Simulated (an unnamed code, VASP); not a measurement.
## KTe6Br in VASP and in the unnamed code

```
K Te Br
1.0
     5.98925    0.00000    0.00000
    -2.99462    5.18684    0.00000
     0.00000    0.00000    9.29284
K Te Br
1 6 1
Direct
  0.00000 0.00000 0.50000
  0.50000 0.00000 0.66390
  0.00000 0.50000 0.66390
  0.50000 0.50000 0.66390
  0.00000 0.50000 0.33610
  0.50000 0.00000 0.33610
  0.50000 0.50000 0.33610
  0.00000 0.00000 0.00000
```

Alike in both runs: task relaxation of cell and atoms; functional PBE; k mesh 3 × 3 × 2; occupations gaussian, width 0.1 eV; no spin polarisation.

|  | VASP | unnamed code |
| --- | --- | --- |
| version | VASP 6.6.1 | unnamed code |
| potentials or method | VASP PAW PBE potentials, release 64 (K_sv, Te, Br) | scalar-relativistic, plane waves, PAW |
| plane-wave cutoff (eV) | 600 | 420 |
| valence electrons in the cell | 52 | 112 |

```csv
,VASP,unnamed code,unnamed code less VASP
relaxed volume (Å³/atom),41.27,31.07,-10.200
relaxed length of the cell vector where the two differ most in proportion (Å),7.356,6.642,-0.7138
```

One of these differences is far larger than is usual between the two programs; its cause wasn't traced. VASP's potentials hold 52 valence electrons a cell and the unnamed code's 112, so a difference there can come from the potentials and not from the codes.

Spin-orbit coupling is off throughout.

Time and hardware:

- unnamed code: 234 s of wall time on 1 thread of an Arm Neoverse N1, started by `dft run input.yaml --threads 1 --pin off --max-ram 2560MiB --backend cpu --events-out ev --progress --plain --runs-dir out`.

Each run was timed once on a shared host, so it is rough. The unnamed code's time covers its whole relaxation, of 15 steps. The unnamed code was a development build.
